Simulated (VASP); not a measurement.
Cd, 2 atoms in the cell. It takes space group P6_3/mmc (No. 194, hexagonal). Conventional cell: a = 3.080 Å, b = 3.080 Å, c = 5.329 Å, α = 90.00°, β = 90.00°, γ = 120.00°. Within 4.1 Å of Cd (site symmetry -6m2) lie 12 Cd at 3.08 to 3.20 Å.  This cell differs from its parent crystal: biaxial strain in the a-b plane: +4.0 %, then relaxed in part.

* Program: VASP 6.6.1
* Task: single point
* Functional: r2SCAN
* Potentials or basis: VASP PAW PBE potentials, release 64 (Cd)
* Cutoff: 520 eV
* k mesh: 24 × 24 × 10
* Occupations: gaussian, width 0.1 eV
* Spin: no spin polarisation
* Dipole correction: no
* Further INCAR settings: ALGO = Normal; EDIFF = 1e-06; NBANDS = 19

Potentials or basis: VASP PAW PBE potentials, release 64 (Cd).

The run is started by

```sh
$ cat potpaw_PBE.64/Cd/POTCAR > POTCAR
$ cp INCAR.step1 INCAR
$ mpirun -np 1 vasp_std > vasp.out
$ cp INCAR.step2 INCAR
$ mpirun -np 1 vasp_std > vasp.out
```

Hardware: 1 thread of Intel(R) Xeon(R) 6975P-C (Granite Rapids), on a shared host.

**Question.** Estimate the wall time of this run.

**Answer.** Wall time 4.9 min on 1 thread of Intel(R) Xeon(R) 6975P-C (Granite Rapids) (shared host), peak memory 0.35 GiB. Counts: k points 366.
